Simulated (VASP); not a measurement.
# NiAgO2 (P6_3/mmc) in VASP: relaxation of the atoms with LDA

Aim: the relaxation of the atoms of NiAgO2 with LDA.

Program: VASP 6.6.1. These are calculated values, not measurements. Logs are shortened: lines on timing, memory, paths and dates and some standing lists are left out, and cuts for length are marked.

## (1) The cell of the first run

Symmetry: P6_3/mmc, No. 194, hexagonal system. The conventional cell has a = 2.999 Å, b = 2.999 Å, c = 12.315 Å, α = 90.00°, β = 90.00°, γ = 120.00°. Within 2.7 Å of Ni (site symmetry -3m) lie 6 O at 2.00 Å. Within 2.7 Å of Ag (site symmetry -6m2) lie 2 O at 2.07 Å. O (site symmetry 3m) has 3 Ni at 2.00 Å and 1 Ag at 2.07 Å and 3 O at 2.66 Å within 2.7 Å.

## (2) Relaxation of the atoms, LDA, collinear spin, ferromagnetic start

INCAR

```
ALGO = Normal
EDIFF = 1E-6
EDIFFG = -0.03
ENCUT = 520
GGA = CA
IBRION = 2
ISIF = 2
ISMEAR = -1
ISPIN = 2
KPAR = 4
LASPH = T
LCHARG = F
LMAXMIX = 4
LORBIT = 11
LREAL = F
LWAVE = F
MAGMOM = 1.5 1.5 0 0 0 0 0 0
NELM = 150
NSW = 80
PREC = Accurate
SIGMA = 0.05
```

KPOINTS

```
k-points
0
Gamma
  10 10 2
```

POSCAR

```
NiAgO2
1.0
    2.9991630000      0.0000000000      0.0000000000
   -1.4995810000      2.5973510000      0.0000000000
    0.0000000000      0.0000000000     12.3151270000
Ni Ag O
2 2 4
Direct
    0.0000000000      0.0000000000      0.5000000000
    0.0000000000      0.0000000000      0.0000000000
    0.6666666667      0.3333333333      0.7500000000
    0.3333333333      0.6666666667      0.2500000000
    0.3333333333      0.6666666667      0.4180620000
    0.6666666667      0.3333333333      0.9180620000
    0.6666666667      0.3333333333      0.5819380000
    0.3333333333      0.6666666667      0.0819380000
```

Potentials or basis: VASP PAW LDA potentials, release 64 (Ni, Ag, O).

On the command line:

```
$ cat potpaw_LDA.64/Ni/POTCAR potpaw_LDA.64/Ag/POTCAR potpaw_LDA.64/O/POTCAR > POTCAR
$ mpirun -np 4 vasp_std > vasp.out
```

OUTCAR:

```text
EDIFF = 1E-6
   EDIFFG = -0.03
   ENCUT = 520
   GGA = CA
   IBRION = 2
   ISIF = 2
   ISMEAR = -1
   ISPIN = 2
   LASPH = T
   LORBIT = 11
   LREAL = F
   NELM = 150
   NSW = 80
   PREC = Accurate

 ion  position               nearest neighbor table
   1  0.000  0.000  0.500-   5 2.00   7 2.00   7 2.00   5 2.00   7 2.00   5 2.00
   2  0.000  0.000  0.000-   8 2.00   6 2.00   8 2.00   6 2.00   6 2.00   8 2.00
   3  0.667  0.333  0.750-   6 2.07   7 2.07
   4  0.333  0.667  0.250-   5 2.07   8 2.07
   5  0.333  0.667  0.418-   1 2.00   1 2.00   1 2.00   4 2.07
   6  0.667  0.333  0.918-   2 2.00   2 2.00   2 2.00   3 2.07
   7  0.667  0.333  0.582-   1 2.00   1 2.00   1 2.00   3 2.07
   8  0.333  0.667  0.082-   2 2.00   2 2.00   2 2.00   4 2.07

  LATTYP: Found a hexagonal cell.
 ALAT       =     2.9991630000
 C/A-ratio  =     4.1061879598

  Lattice vectors:

 A1 = (   2.9991630000,   0.0000000000,   0.0000000000)
 A2 = (  -1.4995810000,   2.5973510000,   0.0000000000)
 A3 = (   0.0000000000,   0.0000000000,  12.3151270000)

Analysis of symmetry for initial positions (statically):
=====================================================================
 Subroutine PRICEL returns:
 Original cell was already a primitive cell.

 Routine SETGRP: Setting up the symmetry group for a
 hexagonal supercell.

 Subroutine GETGRP returns: Found 24 space group operations
 (whereof 12 operations were pure point group operations)
 out of a pool of 24 trial point group operations.

The static configuration has the point symmetry D_3d.
 The point group associated with its full space group is D_6h.

Analysis of symmetry for dynamics (positions and initial velocities):
=====================================================================
 Subroutine PRICEL returns:
 Original cell was already a primitive cell.

 Routine SETGRP: Setting up the symmetry group for a
 hexagonal supercell.

 Subroutine GETGRP returns: Found 24 space group operations
 (whereof 12 operations were pure point group operations)
 out of a pool of 24 trial point group operations.

The dynamic configuration has the point symmetry D_3d.
 The point group associated with its full space group is D_6h.

Analysis of structural, dynamic, and magnetic symmetry:
=====================================================================
 Subroutine PRICEL returns:
 Original cell was already a primitive cell.

 Routine SETGRP: Setting up the symmetry group for a
 hexagonal supercell.

 Subroutine GETGRP returns: Found 24 space group operations
 (whereof 12 operations were pure point group operations)
 out of a pool of 24 trial point group operations.

The overall configuration has the point symmetry D_3d.
 The point group associated with its full space group is D_6h.

 Subroutine INISYM returns: Found 24 space group operations
 (whereof 12 operations are pure point group operations),
 and found     1 'primitive' translations

----------------------------------------------------------------------------------------

                                     Primitive cell

  volume of cell :      95.9333

  direct lattice vectors                    reciprocal lattice vectors
     2.999163000  0.000000000  0.000000000     0.333426359  0.192503760  0.000000000
    -1.499581000  2.597351000  0.000000000     0.000000000  0.385007648  0.000000000
     0.000000000  0.000000000 12.315127000     0.000000000  0.000000000  0.081200949

  length of vectors
     2.999163000  2.999162449 12.315127000     0.385007577  0.385007648  0.081200949

  position of ions in fractional coordinates (direct lattice)
     0.000000000  0.000000000  0.500000000
     0.000000000  0.000000000  0.000000000
     0.666666667  0.333333333  0.750000000
     0.333333333  0.666666667  0.250000000
     0.333333333  0.666666667  0.418062000
     0.666666667  0.333333333  0.918062000
     0.666666667  0.333333333  0.581938000
     0.333333333  0.666666667  0.081938000

  ion indices of the primitive-cell ions
   primitive index   ion index
                 1           1
                 2           2
                 3           3
                 4           4
                 5           5
[... 23 lines left out ...]
     0.000000000  0.000000000  0.000000000

 Subroutine IBZKPT returns following result:
 ===========================================

 Found     28 irreducible k-points:

 Following reciprocal coordinates:
            Coordinates               Weight
  0.000000  0.000000  0.000000      1.000000
  0.100000  0.000000  0.000000      6.000000
  0.200000  0.000000  0.000000      6.000000
  0.300000  0.000000  0.000000      6.000000
  0.400000  0.000000  0.000000      6.000000
  0.500000  0.000000  0.000000      3.000000
[... 16 lines left out ...]
  0.300000  0.100000  0.500000     12.000000
  0.400000  0.100000  0.500000     12.000000
 [... further k-points ...]
   k-points           NKPTS =     28   k-points in BZ     NKDIM =     28   number of bands    NBANDS=     41
   number of dos      NEDOS =    301   number of ions     NIONS =      8
   total plane-waves  NPLWV =  55296
   dimension x,y,z NGX =    24 NGY =   24 NGZ =   96
   dimension x,y,z NGXF=    48 NGYF=   48 NGZF=  192
   ions per type =               2   2   4
   NGX,Y,Z   is equivalent  to a cutoff of  13.30, 13.30, 12.96 a.u.
   NGXF,Y,Z  is equivalent  to a cutoff of  26.61, 26.61, 25.92 a.u.
 SYSTEM =  unknown system
   PREC   = accura    normal or accurate (medium, high low for compatibility)
   ISTART =      0    job   : 0-new  1-cont  2-samecut
   ICHARG =      2    charge: 1-file 2-atom 10-const
   ISPIN  =      2    spin polarized calculation?
   LNONCOLLINEAR =      F non collinear calculations
   LSORBIT =      F    spin-orbit coupling
   LASPH  =      T    aspherical Exc in radial PAW
   ENCUT  =  520.0 eV  38.22 Ry    6.18 a.u.   5.58  5.58 22.90*2*pi/ulx,y,z
   NELM   =    150;   NELMIN=  2; NELMDL= -5     # of ELM steps
   EDIFF  = 0.1E-05   stopping-criterion for ELM
   LREAL  =      F    real-space projection
   EDIFFG = -.3E-01   stopping-criterion for IOM
   NSW    =     80    number of steps for IOM
   IBRION =      2    ionic relax: 0-MD 1-quasi-New 2-CG
   NFREE  =      1    steps in history (QN), initial steepest desc. (CG)
   ISIF   =      2    stress and relaxation
   ISYM   =      2    0-nonsym 1-usesym 2-fastsym
   POTIM  = 0.5000    time-step for ionic-motion
   TEBEG  =    0.0;   TEEND  =   0.0 temperature during run
   PSTRESS=    0.0 pullay stress
   NELECT =      66.0000    total number of electrons
   NUPDOWN=      -1.0000    fix difference up-down
   EMIN   =  10.00;   EMAX   =-10.00  energy-range for DOS
   EFERMI =   0.00;   METHOD = LEGACY
   ISMEAR =    -1;   SIGMA  =   0.05  broadening in eV -4-tet -1-fermi 0-gaus
   EFERMI_NEDOS =   21; number of points for ismear=-14 and -15
   IALGO  =     38    algorithm
   IMIX   =      4    mixing-type and parameters
     AMIX     =   0.40;   BMIX     =  1.00
     AMIX_MAG =   1.60;   BMIX_MAG =  1.00
  volume/ion in A,a.u.               =      11.99        80.92
  Fermi-wavevector in a.u.,A,eV,Ry     =   1.445217  2.731063 28.417822  2.088651
  Thomas-Fermi vector in A             =   2.563424
   LORBIT       =     11    0 simple, 1 ext, 2 COOP (PROOUT), +10 PAW based schemes
   GGA     = CA    functional components
   LHFCALC =     F    Hartree Fock is set to
   AEXX    =    0.0000 exact exchange contribution
   IVDW    =     0    specifies the selected vdW correction
   LEPSILON=     F    determine dielectric tensor
   LRPA    =     F    only Hartree local field effects (RPA)
 conjugate gradient relaxation of ions
 spin polarized calculation
  energy-cutoff  :      520.00
  volume of cell :       95.93
 maximum number of plane-waves:      2616
 NGX is ok and might be reduce to    24

--------------------------------------- Ionic step        1  -------------------------------------------

 number of electron      66.0000026 magnetization       1.1987154

 Free energy of the ion-electron system (eV)
  ---------------------------------------------------
  ext. energy  EPLUGINS =         0.00000000
  ---------------------------------------------------
  free energy    TOTEN  =       -47.94664496 eV

  energy without entropy =      -47.89465477  energy(sigma->0) =      -47.92064987

------------------------ aborting loop because EDIFF is reached ----------------------------------------

  FORCE on cell =-STRESS in cart. coord.  units (eV):
  Direction    XX          YY          ZZ          XY          YZ          ZX
  --------------------------------------------------------------------------------------
  -------------------------------------------------------------------------------------
  Total      -10.7932686    -10.7932657    -10.2899351     -0.0000021      0.0000000      0.0000000
  in kB     -180.2577562   -180.2577079   -171.8516118     -0.0000347      0.0000000      0.0000000
  external PRESSURE =    -177.4556920 kB  Pullay stress =       0.0000000 kB
[... 71 lines left out ...]
--------------------------------------- Ionic step        3  -------------------------------------------

 number of electron      66.0000019 magnetization       0.7097795

 Free energy of the ion-electron system (eV)
  ---------------------------------------------------
  ext. energy  EPLUGINS =         0.00000000
  ---------------------------------------------------
  free energy    TOTEN  =       -48.10008836 eV

  energy without entropy =      -48.05267097  energy(sigma->0) =      -48.07637966

 E-fermi :   5.5799     XC(G=0): -12.0061

 val. band max:        5.5731652006   @ k =   0.2000   0.2000   0.0000
 cond. band min:       5.5826555510   @ k =   0.1000   0.1000   0.0000
 fundamental gap:      0.0094903505
 Fermi energy:         5.5798626620

 spin component 1

 k-point     1 :       0.0000    0.0000    0.0000
  band No.  band energies     occupation
      1     -14.1654      1.00000
      2     -14.0843      1.00000
      3     -12.5113      1.00000
      4     -12.3717      1.00000
      5      -2.0177      1.00000
      6      -0.9468      1.00000
[... 1045 lines left out ...]
     40      11.8158      0.00000
     41      14.7579      0.00000

 [... further k-points ...]

 spin component 2

 k-point     1 :       0.0000    0.0000    0.0000
  band No.  band energies     occupation
      1     -14.1013      1.00000
      2     -14.0192      1.00000
      3     -12.4469      1.00000
      4     -12.3056      1.00000
      5      -1.9592      1.00000
      6      -0.8724      1.00000
[... 1082 lines left out ...]
  FREE ENERGIE OF THE ION-ELECTRON SYSTEM (eV)
  ---------------------------------------------------
  free  energy   TOTEN  =       -48.1000883563 eV

  energy  without entropy=      -48.0526709708  energy(sigma->0) =      -48.07637966

 reached required accuracy - stopping structural energy minimisation

 total charge

# of ion       s       p       d       tot
------------------------------------------
    1        0.415   0.580   8.218   9.214
    2        0.415   0.580   8.218   9.214
    3        0.389   0.249   9.135   9.773
    4        0.389   0.249   9.135   9.773
    5        1.567   3.316   0.000   4.883
    6        1.567   3.316   0.000   4.883
    7        1.567   3.316   0.000   4.883
    8        1.567   3.316   0.000   4.883
--------------------------------------------------
tot          7.876  14.924  34.706  57.506

 magnetization (x)

# of ion       s       p       d       tot
------------------------------------------
    1       -0.001   0.001   0.250   0.250
    2       -0.001   0.001   0.250   0.250
    3        0.002   0.003   0.002   0.007
    4        0.002   0.003   0.002   0.007
    5        0.005   0.033   0.000   0.038
    6        0.005   0.033   0.000   0.038
    7        0.005   0.033   0.000   0.038
    8        0.005   0.033   0.000   0.038
--------------------------------------------------
tot          0.021   0.141   0.505   0.666
```

It took 2.3 min on 4 MPI ranks of Intel Xeon Platinum 8559C (Emerald Rapids), shared host; peak memory 0.32 GiB.

Results:

- Free energy: -48.1001 eV
- Energy gained by relaxing: 19.2 meV/atom
- Ionic steps: 3
- Pressure after relaxing: -16.4 GPa
- Largest force after relaxing: 0.013 eV/Å
- Net moment: 0.71 μB per cell
- Site moments: Ni +0.25; Ag +0.01; O +0.04 μB
- Valence electrons inside the program's atomic spheres: Ni 9.21; Ag 9.77; O 4.88

Forces in eV/Å, atoms in the order of the input:
```
Ni   0.000  0.000  0.000
Ni   0.000  0.000  0.000
Ag   0.000  0.000  0.000
Ag   0.000  0.000  0.000
O    0.000  0.000  0.013
O    0.000  0.000  0.013
O    0.000  0.000 -0.013
O    0.000  0.000 -0.013
```

Stress tensor (GPa, compression positive):
```
-16.38   0.00   0.00
  0.00 -16.38   0.00
  0.00   0.00 -16.58
```

Step by step:
```tsv
step	energy change (eV)	largest force (eV/Å)	pressure (GPa)
1	0.0000	1.0533	-17.75
2	-0.1401	0.3145	-16.98
3	-0.1534	0.0131	-16.44
```

Final structure:
```
Ni Ag O
1.0
     2.99916    0.00000    0.00000
    -1.49958    2.59735    0.00000
     0.00000    0.00000   12.31513
Ni Ag O
2 2 4
Direct
  0.00000 0.00000 0.50000
  0.00000 0.00000 0.00000
  0.66667 0.33333 0.75000
  0.33333 0.66667 0.25000
  0.33333 0.66667 0.42384
  0.66667 0.33333 0.92384
  0.66667 0.33333 0.57616
  0.33333 0.66667 0.07616
```

Levels at points of the mesh, in eV from the Fermi level:
Spin up:
```
           k point  band 31  band 32  band 33  band 34  band 35  band 36
(0.00, 0.00, 0.00)    -1.74    -1.24     0.72     0.72     0.80     0.85
(0.50, 0.00, 0.00)    -1.49    -1.33    -0.05     0.24     0.59     0.76
(0.00, 0.00, 0.50)    -1.39    -1.39     0.79     0.79     0.79     0.79
(0.50, 0.00, 0.50)    -1.45    -1.45     0.12     0.12     0.67     0.67
```
Spin down:
| k point | band 30 | band 31 | band 32 | band 33 | band 34 | band 35 |
| --- | --- | --- | --- | --- | --- | --- |
| (0.00, 0.00, 0.00) | -1.95 | -1.58 | -1.07 | 0.84 | 0.97 | 0.97 |
| (0.50, 0.00, 0.00) | -1.47 | -1.31 | -1.30 | 0.23 | 0.44 | 0.83 |
| (0.00, 0.00, 0.50) | -2.07 | -1.22 | -1.22 | 1.03 | 1.03 | 1.03 |
| (0.50, 0.00, 0.50) | -1.66 | -1.30 | -1.30 | 0.35 | 0.35 | 0.91 |

Caveat: semilocal functionals often make such compounds metallic where correlation or magnetic order opens a gap, which also shifts bond lengths. With open d or f shells a metallic result of LDA can be an artefact of self-interaction; +U or a hybrid may open a gap.
